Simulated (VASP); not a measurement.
# Cu (Fm-3m) in VASP: notebook

Runs on Cu. Level: PBE. Tasks: single point, relaxation of cell and atoms.

Everything below comes from runs of VASP 6.6.1. Logs are shortened: lines on timing, memory, paths and dates and some standing lists are left out, and cuts for length are marked.

**1. The cell of the first run**

Symmetry: Fm-3m, No. 225, cubic system. The conventional cell has a = 3.665 Å, b = 3.665 Å, c = 3.665 Å, α = 90.00°, β = 90.00°, γ = 90.00°. Cu (site symmetry m-3m) has 12 Cu at 2.59 Å within 3.4 Å.

**2. Single point, PBE (12.31 Å³/atom)**

INCAR reads:

```
PREC = Accurate
ENCUT = 600
EDIFF = 1E-6
ISMEAR = 0
SIGMA = 0.1
LREAL = False
LASPH = True
NELM = 120
ALGO = Normal
ISIF = 2
LWAVE = False
LCHARG = False
GGA = PE
NBANDS = 12
GGA_COMPAT = False
```

KPOINTS reads:

```
regular mesh
0
Gamma
  20 20 20
```

POSCAR reads:

```
Cu
1.0
    0.0000000000      1.8326526723      1.8326526723
    1.8326526723      0.0000000000      1.8326526723
    1.8326526723      1.8326526723      0.0000000000
Cu
1
Direct
    0.0000000000      0.0000000000      0.0000000000
```

Potentials or basis: VASP PAW PBE potentials, release 64 (Cu).

Started as:

```sh
$ cat potpaw_PBE.64/Cu/POTCAR > POTCAR
$ mpirun -np 1 vasp_std > vasp.out
```

OUTCAR:

```text
PREC = Accurate
   ENCUT = 600
   EDIFF = 1E-6
   ISMEAR = 0
   LREAL = False
   LASPH = True
   NELM = 120
   ISIF = 2
   GGA = PE

 ion  position               nearest neighbor table
   1  0.000  0.000  0.000-

  LATTYP: Found a face centered cubic cell.
 ALAT       =     3.6653053446

  Lattice vectors:

 A1 = (   0.0000000000,   1.8326526723,   1.8326526723)
 A2 = (   1.8326526723,   0.0000000000,   1.8326526723)
 A3 = (   1.8326526723,   1.8326526723,   0.0000000000)

Analysis of symmetry for initial positions (statically):
=====================================================================
 Subroutine PRICEL returns:
 Original cell was already a primitive cell.

 Routine SETGRP: Setting up the symmetry group for a
 face centered cubic supercell.

 Subroutine GETGRP returns: Found 48 space group operations
 (whereof 48 operations were pure point group operations)
 out of a pool of 48 trial point group operations.

The static configuration has the point symmetry O_h .

Analysis of symmetry for dynamics (positions and initial velocities):
=====================================================================
 Subroutine PRICEL returns:
 Original cell was already a primitive cell.

 Routine SETGRP: Setting up the symmetry group for a
 face centered cubic supercell.

 Subroutine GETGRP returns: Found 48 space group operations
 (whereof 48 operations were pure point group operations)
 out of a pool of 48 trial point group operations.

The dynamic configuration has the point symmetry O_h .

 Subroutine INISYM returns: Found 48 space group operations
 (whereof 48 operations are pure point group operations),
 and found     1 'primitive' translations

----------------------------------------------------------------------------------------

                                     Primitive cell

  volume of cell :      12.3104

  direct lattice vectors                    reciprocal lattice vectors
     0.000000000  1.832652672  1.832652672    -0.272828566  0.272828566  0.272828566
     1.832652672  0.000000000  1.832652672     0.272828566 -0.272828566  0.272828566
     1.832652672  1.832652672  0.000000000     0.272828566  0.272828566 -0.272828566

  length of vectors
     2.591762264  2.591762264  2.591762264     0.472552938  0.472552938  0.472552938

  position of ions in fractional coordinates (direct lattice)
     0.000000000  0.000000000  0.000000000

  ion indices of the primitive-cell ions
   primitive index   ion index
                 1           1

----------------------------------------------------------------------------------------

 KPOINTS: regular mesh

Automatic generation of k-mesh.
 Grid dimensions read from file:
 generate k-points for:   20   20   20

 Generating k-lattice:

  Cartesian coordinates                     Fractional coordinates (reciprocal lattice)
    -0.013641428  0.013641428  0.013641428     0.050000000  0.000000000  0.000000000
     0.013641428 -0.013641428  0.013641428     0.000000000  0.050000000  0.000000000
     0.013641428  0.013641428 -0.013641428     0.000000000  0.000000000  0.050000000

  Length of vectors
     0.023627647  0.023627647  0.023627647

  Shift w.r.t. Gamma in fractional coordinates (k-lattice)
     0.000000000  0.000000000  0.000000000

 Subroutine IBZKPT returns following result:
 ===========================================

 Found    256 irreducible k-points:

 Following reciprocal coordinates:
            Coordinates               Weight
  0.000000  0.000000  0.000000      1.000000
  0.050000  0.000000  0.000000      8.000000
  0.100000  0.000000  0.000000      8.000000
  0.150000  0.000000  0.000000      8.000000
  0.200000  0.000000  0.000000      8.000000
  0.250000  0.000000  0.000000      8.000000
[... 16 lines left out ...]
 -0.400000  0.050000  0.000000     24.000000
 -0.350000  0.050000  0.000000     24.000000
 [... further k-points ...]
   k-points           NKPTS =    256   k-points in BZ     NKDIM =    256   number of bands    NBANDS=     12
   number of dos      NEDOS =    301   number of ions     NIONS =      1
   total plane-waves  NPLWV =  13824
   dimension x,y,z NGX =    24 NGY =   24 NGZ =   24
   dimension x,y,z NGXF=    48 NGYF=   48 NGZF=   48
   ions per type =               1
   NGX,Y,Z   is equivalent  to a cutoff of  15.39, 15.39, 15.39 a.u.
   NGXF,Y,Z  is equivalent  to a cutoff of  30.79, 30.79, 30.79 a.u.
 SYSTEM =  unknown system
   PREC   = accura    normal or accurate (medium, high low for compatibility)
   ISTART =      0    job   : 0-new  1-cont  2-samecut
   ICHARG =      2    charge: 1-file 2-atom 10-const
   ISPIN  =      1    spin polarized calculation?
   LNONCOLLINEAR =      F non collinear calculations
   LSORBIT =      F    spin-orbit coupling
   LASPH  =      T    aspherical Exc in radial PAW
   ENCUT  =  600.0 eV  44.10 Ry    6.64 a.u.   5.18  5.18  5.18*2*pi/ulx,y,z
   NELM   =    120;   NELMIN=  2; NELMDL= -5     # of ELM steps
   EDIFF  = 0.1E-05   stopping-criterion for ELM
   LREAL  =      F    real-space projection
   EDIFFG = 0.1E-04   stopping-criterion for IOM
   NSW    =      0    number of steps for IOM
   IBRION =     -1    ionic relax: 0-MD 1-quasi-New 2-CG
   NFREE  =      0    steps in history (QN), initial steepest desc. (CG)
   ISIF   =      2    stress and relaxation
   ISYM   =      2    0-nonsym 1-usesym 2-fastsym
   POTIM  = 0.5000    time-step for ionic-motion
   TEBEG  =    0.0;   TEEND  =   0.0 temperature during run
   PSTRESS=    0.0 pullay stress
   NELECT =      11.0000    total number of electrons
   NUPDOWN=      -1.0000    fix difference up-down
   EMIN   =  10.00;   EMAX   =-10.00  energy-range for DOS
   EFERMI =   0.00;   METHOD = LEGACY
   ISMEAR =     0;   SIGMA  =   0.10  broadening in eV -4-tet -1-fermi 0-gaus
   EFERMI_NEDOS =   21; number of points for ismear=-14 and -15
   IALGO  =     38    algorithm
   IMIX   =      4    mixing-type and parameters
     AMIX     =   0.40;   BMIX     =  1.00
     AMIX_MAG =   1.60;   BMIX_MAG =  1.00
  volume/ion in A,a.u.               =      12.31        83.07
  Fermi-wavevector in a.u.,A,eV,Ry     =   1.576820  2.979758 33.829016  2.486363
  Thomas-Fermi vector in A             =   2.677596
   LORBIT       =      0    0 simple, 1 ext, 2 COOP (PROOUT), +10 PAW based schemes
   GGA     = PE    functional components
   LHFCALC =     F    Hartree Fock is set to
   AEXX    =    0.0000 exact exchange contribution
   IVDW    =     0    specifies the selected vdW correction
   LEPSILON=     F    determine dielectric tensor
   LRPA    =     F    only Hartree local field effects (RPA)
 non-spin polarized calculation
 Gauss-broadening in eV      SIGMA  =   0.10
  energy-cutoff  :      600.00
  volume of cell :       12.31
 maximum number of plane-waves:       424
 NGX is ok and might be reduce to    24

 number of electron      11.0000001 magnetization

 Free energy of the ion-electron system (eV)
  ---------------------------------------------------
  ext. energy  EPLUGINS =         0.00000000
  ---------------------------------------------------
  free energy    TOTEN  =        -3.72646809 eV

  energy without entropy =       -3.72509630  energy(sigma->0) =       -3.72578220

 E-fermi :   7.0575     XC(G=0): -12.4868

 val. band max:        7.0417824158   @ k =  -0.4500   0.1000   0.0500
 cond. band min:       7.0895329154   @ k =   0.5000   0.3500   0.1500
 fundamental gap:      0.0477504997
 Fermi energy:         7.0574774371

 k-point     1 :       0.0000    0.0000    0.0000
  band No.  band energies     occupation
      1      -1.9573      2.00000
      2       4.1815      2.00000
      3       4.1815      2.00000
      4       4.1815      2.00000
      5       4.9521      2.00000
      6       4.9521      2.00000
      7      29.3435      0.00000
      8      31.6690      0.00000
      9      31.6690      0.00000
     10      31.6690      0.00000
     11      34.1353      0.00000
     12      34.1353      0.00000

 k-point     2 :       0.0500    0.0000    0.0000
  band No.  band energies     occupation
      1      -1.8688      2.00000
      2       4.1634      2.00000
      3       4.1979      2.00000
      4       4.1979      2.00000
      5       4.9456      2.00000
      6       4.9456      2.00000
      7      28.8008      0.00000
      8      30.5142      0.00000
      9      31.3669      0.00000
     10      31.3669      0.00000
     11      34.5674      0.00000
     12      34.5674      0.00000

 k-point     3 :       0.1000    0.0000    0.0000
  band No.  band energies     occupation
      1      -1.6055      2.00000
      2       4.1131      2.00000
      3       4.2418      2.00000
      4       4.2418      2.00000
      5       4.9311      2.00000
      6       4.9311      2.00000
      7      26.7015      0.00000
      8      29.9790      0.00000
      9      30.7812      0.00000
     10      30.7812      0.00000
     11      35.5178      0.00000
     12      35.5178      0.00000

 k-point     4 :       0.1500    0.0000    0.0000
  band No.  band energies     occupation
      1      -1.1749      2.00000
      2       4.0434      2.00000
      3       4.2960      2.00000
      4       4.2960      2.00000
      5       4.9246      2.00000
      6       4.9246      2.00000
      7      24.1575      0.00000
      8      29.7727      0.00000
      9      30.1947      0.00000
     10      30.1947      0.00000
     11      36.0336      0.00000
     12      36.4711      0.00000

 k-point     5 :       0.2000    0.0000    0.0000
  band No.  band energies     occupation
      1      -0.5930      2.00000
      2       3.9762      2.00000
      3       4.3320      2.00000
      4       4.3320      2.00000
      5       4.9521      2.00000
      6       4.9521      2.00000
      7      21.6249      0.00000
      8      29.5169      0.00000
      9      29.6860      0.00000
     10      29.6860      0.00000
     11      35.9763      0.00000
     12      36.0697      0.00000
[... 228 lines left out ...]
      1       2.2773      2.00000
      2       4.1226      2.00000
      3       4.1801      2.00000
      4       5.1812      2.00000
      5       5.4874      2.00000
      6       6.5176      2.00000
      7      10.7408      0.00000
      8      27.0235      0.00000
      9      27.7989      0.00000
     10      28.0583      0.00000
     11      32.3864      0.00000
     12      32.6317      0.00000

 k-point    22 :      -0.4500    0.0500    0.0000
  band No.  band energies     occupation
      1       2.2605      2.00000
      2       4.1300      2.00000
      3       4.1806      2.00000
      4       5.1670      2.00000
      5       5.4530      2.00000
      6       6.3857      2.00000
      7      10.9772      0.00000
      8      26.6921      0.00000
      9      28.1403      0.00000
     10      28.2690      0.00000
     11      32.0276      0.00000
     12      32.8617      0.00000

 k-point    23 :      -0.4000    0.0500    0.0000
  band No.  band energies     occupation
      1       2.1208      2.00000
      2       4.1601      2.00000
      3       4.2031      2.00000
      4       4.8907      2.00000
      5       5.3698      2.00000
      6       5.8359      2.00000
      7      12.3037      0.00000
      8      26.4742      0.00000
      9      28.4087      0.00000
     10      28.8787      0.00000
     11      31.8681      0.00000
     12      33.2105      0.00000

 k-point    24 :      -0.3500    0.0500    0.0000
  band No.  band energies     occupation
      1       1.7728      2.00000
      2       4.2072      2.00000
      3       4.2444      2.00000
      4       4.3871      2.00000
      5       5.2491      2.00000
      6       5.5186      2.00000
      7      14.1238      0.00000
      8      26.3980      0.00000
      9      28.8196      0.00000
     10      29.5639      0.00000
     11      31.9614      0.00000
     12      33.6338      0.00000

 [... further k-points ...]

------------------------ aborting loop because EDIFF is reached ----------------------------------------

  FORCE on cell =-STRESS in cart. coord.  units (eV):
  Direction    XX          YY          ZZ          XY          YZ          ZX
  --------------------------------------------------------------------------------------
  -------------------------------------------------------------------------------------
  Total       -0.2430249     -0.2430249     -0.2430249      0.0000000     -0.0000000      0.0000000
  in kB      -31.6293906    -31.6293906    -31.6293906      0.0000000     -0.0000000      0.0000000
  external PRESSURE =     -31.6293906 kB  Pullay stress =       0.0000000 kB

 VOLUME and BASIS-vectors are now :
 -----------------------------------------------------------------------------
  energy-cutoff  :      600.00
  volume of cell :       12.31
      direct lattice vectors                 reciprocal lattice vectors
     0.000000000  1.832652672  1.832652672    -0.272828566  0.272828566  0.272828566
     1.832652672  0.000000000  1.832652672     0.272828566 -0.272828566  0.272828566
     1.832652672  1.832652672  0.000000000     0.272828566  0.272828566 -0.272828566

 POSITION                                       TOTAL-FORCE (eV/Angst)
 -----------------------------------------------------------------------------------
      0.00000      0.00000      0.00000         0.000000      0.000000     -0.000000
 -----------------------------------------------------------------------------------
    total drift:                               -0.000000      0.000000      0.000000

  FREE ENERGIE OF THE ION-ELECTRON SYSTEM (eV)
  ---------------------------------------------------
  free  energy   TOTEN  =        -3.7264680946 eV

  energy  without entropy=       -3.7250963013  energy(sigma->0) =       -3.72578220
```

It took 60 s on 1 thread of AMD EPYC (Zen 3), shared host; peak memory 0.14 GiB.

What came out:

| Property | Result |
| --- | --- |
| Free energy | -3.7265 eV |
| Pressure | -3.2 GPa |
| Band gap on the k mesh | zero (an odd number of electrons rules out a gap without spin polarisation) |

Caveat: the cell stands under tension.

**3. Single point, PBE**

This run uses another cell than the first one, of 11.95 Å³/atom.

INCAR reads:

```
SYSTEM = Cu
PREC = Accurate
ENCUT = 600
EDIFF = 1E-6
ISMEAR = 0
SIGMA = 0.1
LREAL = .FALSE.
LASPH = .TRUE.
NELM = 120
ALGO = Normal
ISIF = 2
LWAVE = .FALSE.
LCHARG = .TRUE.
GGA = PE
LELF = .TRUE.
LVHAR = .TRUE.
NBANDS = 12
GGA_COMPAT = .FALSE.
```

KPOINTS reads:

```
regular mesh
0
G
  20 20 20
  0 0 0
```

POSCAR reads:

```
Cu
1.0
    0.0000000000      1.8146843321      1.8146843321
    1.8146843321      0.0000000000      1.8146843321
    1.8146843321      1.8146843321      0.0000000000
Cu
1
Direct
    0.0000000000      0.0000000000      0.0000000000
```

Potentials or basis: VASP PAW PBE potentials, release 64 (Cu).

Started as:

```sh
$ cat potpaw_PBE.64/Cu/POTCAR > POTCAR
$ mpirun -np 1 vasp_std > vasp.out
```

It took 20 s on 1 thread of Intel Xeon (Emerald Rapids), shared host; peak memory 0.17 GiB.

The run converged. Its results:

```
Free energy            : -3.7294 eV
Pressure               : 0.7 GPa
Band gap on the k mesh : zero (an odd number of electrons rules out a gap without spin polarisation)
```

Levels at points of the mesh, in eV from the Fermi level:
| k point | band 2 | band 3 | band 4 | band 5 | band 6 | band 7 | band 8 | band 9 | band 10 | band 11 |
| --- | --- | --- | --- | --- | --- | --- | --- | --- | --- | --- |
| (0.00, 0.00, 0.00) | -2.96 | -2.96 | -2.96 | -2.16 | -2.16 | 22.53 | 25.08 | 25.08 | 25.08 | 27.56 |
| (0.50, 0.00, 0.00) | -3.00 | -3.00 | -1.60 | -1.60 | -0.94 | 3.72 | 21.02 | 21.91 | 21.91 | 24.93 |
| (0.50, 0.50, 0.00) | -4.33 | -1.62 | -1.46 | -1.46 | 1.53 | 7.06 | 13.02 | 13.02 | 17.48 | 20.09 |

**4. Relaxation of cell and atoms, PBE**

This run uses another cell than the first one, of 12.10 Å³/atom.

INCAR reads:

```
SYSTEM = Cu
PREC = Accurate
ENCUT = 600
EDIFF = 1E-7
ISMEAR = 0
SIGMA = 0.1
LREAL = .FALSE.
LASPH = .TRUE.
NELM = 120
ALGO = Normal
ISIF = 3
LWAVE = .FALSE.
LCHARG = .FALSE.
GGA = PE
IBRION = 2
NSW = 50
EDIFFG = -0.003
GGA_COMPAT = .FALSE.
NELMIN = 4
```

KPOINTS is that of step 3.

POSCAR reads:

```
Cu
1.0
    0.0000000000      1.8222267227      1.8222267227
    1.8222267227      0.0000000000      1.8222267227
    1.8222267227      1.8222267227      0.0000000000
Cu
1
Direct
    0.0000000000      0.0000000000      0.0000000000
```

Started as:

```sh
$ cat potpaw_PBE.64/Cu/POTCAR > POTCAR
$ mpirun -np 1 vasp_std > vasp.out
```

Run time: 39 s. Hardware: 1 thread of Intel Xeon 8481C, shared host; peak memory 0.17 GiB.

Results (log left out):

* Free energy: -3.7296 eV
* Relaxed volume: 12.01 Å³/atom
* Relaxed cell: a = 2.570 Å, b = 2.570 Å, c = 2.570 Å, α = 60.00°, β = 60.00°, γ = 60.00°
* Space group after relaxing (to 0.1 Å): Fm-3m (No. 225)
* Energy gained by relaxing: 0.3 meV/atom
* Ionic steps: 3
* Pressure after relaxing: 0.0 GPa
* Band gap on the k mesh: zero (an odd number of electrons rules out a gap without spin polarisation)

Step by step:
| step | energy change (eV) | largest force (eV/Å) | pressure (GPa) | volume (Å³) |
| --- | --- | --- | --- | --- |
| 1 | 0.0000 | 0.0000 | -1.05 | 12.10 |
| 2 | -0.0003 | 0.0000 | 0.50 | 11.96 |
| 3 | -0.0003 | 0.0000 | 0.01 | 12.01 |

Final structure:
```
CELL_PARAMETERS angstrom
0.00000 1.81739 1.81739
1.81739 0.00000 1.81739
1.81739 1.81739 0.00000
ATOMIC_POSITIONS crystal
Cu 0.00000 0.00000 0.00000
```

Levels at points of the mesh, in eV from the Fermi level:
```tsv
k point	band 2	band 3	band 4	band 5	band 6	band 7	band 8	band 9
(0.00, 0.00, 0.00)	-2.95	-2.95	-2.95	-2.15	-2.15	22.49	25.01	25.01
(0.50, 0.00, 0.00)	-2.98	-2.98	-1.59	-1.59	-0.93	3.70	20.99	21.84
(0.50, 0.50, 0.00)	-4.31	-1.61	-1.45	-1.45	1.54	7.03	12.98	12.98
```

[end of part 1 of 2]

The gap in the log of VASP goes by the Fermi energy; the results here count the filled bands.